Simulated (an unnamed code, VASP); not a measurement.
**TaS2 in VASP and in the unnamed code**

File INCAR:

```
ALGO = Normal
DIPOL = 0.5 0.5 0.359
EDIFF = 1E-6
ENCUT = 400
GGA = PE
GGA_COMPAT = F
IDIPOL = 3
ISIF = 2
ISMEAR = 0
IVDW = 12
LASPH = T
LCHARG = F
LDIPOL = T
LREAL = F
LWAVE = F
NBANDS = 18
NELM = 120
NELMDL = -8
PREC = Accurate
SIGMA = 0.04
```

KPOINTS

```
k-points
0
Gamma
  12 12 1
```

Contents of POSCAR:

```
TaS2
1.0
    3.2860284630      0.0000000000      0.0000000000
   -1.6430142315      2.8457841266      0.0000000000
    0.0000000000      0.0000000000     25.9000000000
S Ta
2 1
Direct
    0.6666666667      0.3333333333      0.2980577191
    0.6666666667      0.3333333333      0.4196069460
    0.3333333333      0.6666666667      0.3588856231
```

Input for the unnamed code:

```yaml
crystal:
  lattice:
    - [3.2860284595, 0.0, 0.0]
    - [-1.6430142297, 2.8457841235, 0.0]
    - [0.0, 0.0, 25.9]
  atoms:
    - { symbol: S, position: [0.6666666667, 0.3333333333, 0.2980577202] }
    - { symbol: Ta, position: [0.3333333333, 0.6666666667, 0.3588856242] }
    - { symbol: S, position: [0.6666666667, 0.3333333333, 0.4196069474] }
basis:
  ecutwfc: 420
kpoints:
  mp_grid: { grid: [12, 12, 1] }
hamiltonian:
  xc: pbe
  dispersion: d3bj
  pseudopotentials: { kind: paw, paw: { folder: soft_1 } }
scf:
  occupations: { method: gaussian, width: 0.04 }
  n_extra_bands: 7
  max_iter: 160
output:
  forces: true
  eigenvalues: true
  write_density: true
  write_potential: true
  elf: true
  volumetric_format: npy
efield:
  axis: 3
  dipole_correction: true
```

Alike in both runs: task single point; functional PBE; dispersion D3(BJ); k mesh 12 × 12 × 1; occupations gaussian, width 0.04 eV; no spin polarisation.

```csv
,VASP,unnamed code
version,VASP 6.6.1,unnamed code
potentials or method,"VASP PAW PBE potentials, release 64 (S, Ta_pv), cutoff 400 eV","scalar-relativistic, plane waves, PAW"
valence electrons in the cell,23,25
```

VASP gave:

| Property | Result |
| --- | --- |
| gap on the k mesh at the Fermi level (eV) | none |
| rms of the force components (eV/Å) | 0.022 |

Task: Estimate the unnamed code's values.

Result: gap on the k mesh at the Fermi level (eV): none; rms of the force components (eV/Å): 0.020.

A gap of «none» marks a metal or a gap that the smearing closes. VASP's potentials hold 23 valence electrons a cell and the unnamed code's 25, so a difference there can come from the potentials and not from the codes. The unnamed code's warnings: xc potential rough in thin density.

Spin-orbit coupling is off throughout.

Cost of the runs:

|  | VASP | unnamed code |
| --- | --- | --- |
| wall time | not given | 6.9 s |
| run on | 1 core | 2 threads |
| processor | Intel Xeon Platinum 8488C (Sapphire Rapids) | Intel Xeon Platinum 8259CL (Skylake/Cascade Lake) |
| launch command | `mpirun -np 1 vasp_std > vasp.out` | `dft run input.yaml --threads 2 --pin off --max-ram 5120MiB --backend cpu --events-out ev --progress --plain --runs-dir out` |

Each run was timed once on a host shared with other jobs, which can slow it. A time includes anything else that the run computed. The unnamed code was a development build. These times show the scale of the cost.
